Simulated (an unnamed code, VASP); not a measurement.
## Two plane-wave programs on CoO

INCAR

```
ALGO = Normal
EDIFF = 1E-6
ENCUT = 600
GGA = PS
GGA_COMPAT = False
ISIF = 2
ISMEAR = 0
ISPIN = 2
LASPH = True
LCHARG = False
LMAXMIX = 4
LORBIT = 11
LREAL = False
LWAVE = False
MAGMOM = 2.75 0.38
NBANDS = 18
NELM = 200
PREC = Accurate
SIGMA = 0.02
```

The input KPOINTS:

```
k-points
0
Gamma
  18 18 18
```

Contents of POSCAR:

```
CoO
1.0
    1.5054695445      0.8691832468      2.4399269062
   -1.5054695445      0.8691832468      2.4399269062
    0.0000000000     -1.7383664936      2.4399269062
Co O
1 1
Direct
    0.0000000000      0.0000000000      0.0000000000
    0.5000000000      0.5000000000      0.5000000000
```

Input for the unnamed code:

```yaml
crystal:
  lattice:
    - [1.5054695445, 0.8691832468, 2.4399269062]
    - [-1.5054695445, 0.8691832468, 2.4399269062]
    - [0.0, -1.7383664936, 2.4399269062]
  atoms:
    - { symbol: Co, position: [0.0, 0.0, 0.0], spin: 2.75 }
    - { symbol: O, position: [0.5, 0.5, 0.5], spin: 0.38 }
basis:
  ecutwfc: 420
kpoints:
  mp_grid: { grid: [18, 18, 18] }
hamiltonian:
  xc: pbesol
scf:
  occupations: { method: gaussian, width: 0.02 }
output:
  forces: true
  stress: true
  eigenvalues: true
  populations: true
magnetization:
  spin_polarized: true
```

Alike in both runs: task single point; functional PBEsol; k mesh 18 × 18 × 18; occupations gaussian, width 0.02 eV; collinear spin.

|  | VASP | unnamed code |
| --- | --- | --- |
| version | VASP 6.6.1 | unnamed code |
| potentials or method | VASP PAW PBE potentials, release 64 (Co, O) | scalar-relativistic, plane waves, PAW |
| plane-wave cutoff (eV) | 600 | 420 |
| valence electrons in the cell | 15 | 23 |

|  | VASP | unnamed code | unnamed code less VASP |
| --- | --- | --- | --- |
| gap on the k mesh at the Fermi level (eV) | none | none | - |
| pressure (GPa) | -9.7 | -8.9 | +0.85 |
| traceless stress, the component that is largest in VASP (GPa) | -0.33 | -0.37 | -0.044 |
| net moment per atom (μB) | 1.48 | 1.49 | +0.011 |
| size of the moment on the site where the two differ most (μB) | 2.58 | 2.52 | -0.066 |

VASP's potentials were made for PBE, not for PBEsol. Site moments also hang on the region over which each program counts them. A gap of «none» marks a metal or a gap that the smearing closes. The functional is the same, so the differences come from potentials, cutoffs and numerics. VASP's potentials hold 15 valence electrons a cell and the unnamed code's 23, so a difference there can come from the potentials and not from the codes.

Run times:

|  | unnamed code | VASP |
| --- | --- | --- |
| wall time | 21 s | not given |
| run on | 1 thread | 1 core |
| processor | Intel Xeon 6975P-C (Granite Rapids) | virtual AMD Turin |
| launch command | `dft run input.yaml --threads 1 --pin off --max-ram 2560MiB --backend cpu --events-out ev --progress --plain --runs-dir out` | `mpirun -np 1 vasp_std > vasp.out` |

Each time is that of a single run on a host shared with other jobs, which can slow it. A time includes anything else that the run computed. The unnamed code was a development build.
